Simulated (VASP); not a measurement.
Input of a VASP 6.6.1 run:

INCAR

```
ALGO     = Normal         # electronic algorithm
EDIFF    = 1E-7           # SCF threshold, eV
ENCUT    = 520            # plane-wave cutoff, eV
GGA      = CA             # functional
GGA_COMPAT= False        
ISIF     = 2              # what is computed and relaxed
ISMEAR   = 1              # smearing method
LASPH    = True           # aspherical terms in the spheres
LCHARG   = True           # write CHGCAR
LMAXMIX  = 4              # l up to which the mixer works
LNONCOLLINEAR= True           # non-collinear magnetism
LORBIT   = 11             # projections on sites
LORBMOM  = True         
LREAL    = False          # projectors in reciprocal space
LSORBIT  = True           # spin-orbit coupling
LVHAR    = True         
LWAVE    = False          # write WAVECAR
MAGMOM   = 0 0 0 0 0 0 0 0 0 0 0 0 # initial moments
NBANDS   = 51             # bands
NELM     = 150            # most SCF steps
PREC     = Accurate       # precision mode
SIGMA    = 0.1            # smearing width, eV
```

The input KPOINTS:

```
k-points
0
Gamma
  4 4 4
```

Contents of POSCAR:

```
Rb3Pt
1.0
    5.4987900000      0.0000000000      0.0000000000
    0.0000000000      5.4987900000      0.0000000000
    0.0000000000      0.0000000000      5.4987900000
Pt Rb
1 3
Direct
    0.5000000000      0.5000000000      0.5000000000
    0.5000000000      0.0000000000      0.0000000000
    0.0000000000      0.5000000000      0.0000000000
    0.0000000000      0.0000000000      0.5000000000
```

Potentials or basis: VASP PAW LDA potentials, release 64 (Pt, Rb_sv).

Launch:

```sh
$ cat potpaw_LDA.64/Pt/POTCAR potpaw_LDA.64/Rb_sv/POTCAR > POTCAR
$ mpirun -np 1 vasp_ncl > vasp.out
```

Predict the net moment.

0.00 μB per cell.

Predict the pressure.

-2.1 GPa.

Moments on the atoms (μB; x, y, z):
```
Pt  0.00 0.00 0.00
Rb  0.00 0.00 0.00
Rb  0.00 0.00 0.00
Rb  0.00 0.00 0.00
```

Run time: the LDA single point with spin-orbit coupling behind this (4 atoms in its input) needed 4.5 min on one MPI rank of Intel Xeon 8481C. The host was shared with other jobs.
